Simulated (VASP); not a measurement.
Set up this calculation in VASP 6.6.1, as the native input.

* Task: single point
* Functional: PBEsol
* Potentials or basis: VASP PAW PBE potentials, release 64 (Nb_sv, H)
* Cutoff: 520 eV
* k mesh: 10 × 10 × 10
* Occupations: fermi-dirac, width 0.15 eV
* Spin: no spin polarisation
* Dipole correction: no
* Further INCAR settings: ALGO = Normal; EDIFF = 1e-06; NBANDS = 14

The structure of NbH2 lies in POSCAR:

```
NbH2
1.0
    0.0065891879      2.2615381905      2.2483308484
    2.2615381905      0.0065891879      2.2483308484
    2.2814804618      2.2814804618     -0.0133530834
Nb H
1 2
Direct
    0.0000000000      0.0000000000      0.0000000000
    0.2478838247      0.2478838247      0.2542341501
    0.7521161753      0.7521161753      0.7457658499
```

These files were run (other wordings do the same):

INCAR

```
PREC = Accurate
ENCUT = 520
EDIFF = 1E-6
ISMEAR = -1
SIGMA = 0.15
LREAL = False
LASPH = True
NELM = 80
ALGO = Normal
ISIF = 2
LWAVE = False
LCHARG = True
GGA = PS
LELF = True
LVHAR = True
NBANDS = 14
```

KPOINTS

```
Automatic mesh
0
Gamma
  10 10 10
```

Potentials or basis: VASP PAW PBE potentials, release 64 (Nb_sv, H).

Run with:

```console
$ cat potpaw_PBE.64/Nb_sv/POTCAR potpaw_PBE.64/H/POTCAR > POTCAR
$ mpirun -np 1 vasp_std > vasp.out
```

Results of the run:

```json
{
 "Pressure": "-1.4 GPa",
 "Band gap on the k mesh": "zero (an odd number of electrons rules out a gap without spin polarisation)"
}
```

Caveat: the PAW data sets were made with another functional, which shifts forces and pressure a little.

It took 75 s on 1 thread of Intel Xeon 8259CL, with other jobs on the host, peak memory 0.21 GiB.
